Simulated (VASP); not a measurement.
A run of VASP 6.6.1 is set up as follows.

Contents of INCAR:

```
PREC     = Accurate       # precision mode
ENCUT    = 500            # plane-wave cutoff, eV
EDIFF    = 1E-6           # SCF threshold, eV
ISMEAR   = 0              # smearing method
SIGMA    = 0.1            # smearing width, eV
LREAL    = F              # projectors in reciprocal space
LASPH    = T              # aspherical terms in the spheres
NELM     = 200            # most SCF steps
ALGO     = Normal         # electronic algorithm
ISIF     = 2              # what is computed and relaxed
LWAVE    = F              # write WAVECAR
LCHARG   = F              # write CHGCAR
ISPIN    = 2              # spin polarisation
MAGMOM   = 2.11 0 0 0 0 0 # initial moments
LORBIT   = 11             # projections on sites
LMAXMIX  = 4              # l up to which the mixer works
GGA      = PE             # functional
NBANDS   = 27             # bands
GGA_COMPAT= F
```

Contents of KPOINTS:

```
Automatic mesh
0
Gamma
  6 6 4
```

The input POSCAR:

```
MnB5
1.0
    2.9339145054      0.0000000000      0.0000000000
   -1.4669572527      2.5408444942      0.0000000000
    0.0000000000      0.0000000000      6.0524256789
Mn B
1 5
Direct
    0.0000000000      0.0000000000      0.0000000000
    0.3333333333      0.6666666667      0.5000000000
    0.3333333333      0.6666666667      0.7643534097
    0.3333333333      0.6666666667      0.2356465903
    0.6666666667      0.3333333333      0.7173015985
    0.6666666667      0.3333333333      0.2826984015
```

Potentials or basis: VASP PAW PBE potentials, release 64 (Mn_pv, B).

Command:

```bash
$ cat potpaw_PBE.64/Mn_pv/POTCAR potpaw_PBE.64/B/POTCAR > POTCAR
$ mpirun -np 1 vasp_std > vasp.out
```

(1) What does it give for the site moments?

(2) What does it give for the net moment?

Results:

(1) Mn +2.04; B +0.02, -0.04 (each value once) μB.

(2) 2.06 μB per cell.

Caveat: the k points lie up to 0.41 Å⁻¹ apart; a cell with one magnetic atom can't hold antiferromagnetic order, which such compounds often take.

Run time: the PBE single point behind this (6 atoms in its input) took 50 s of wall time on one MPI rank of Intel Xeon 8481C. The host was shared, so the time is rough.
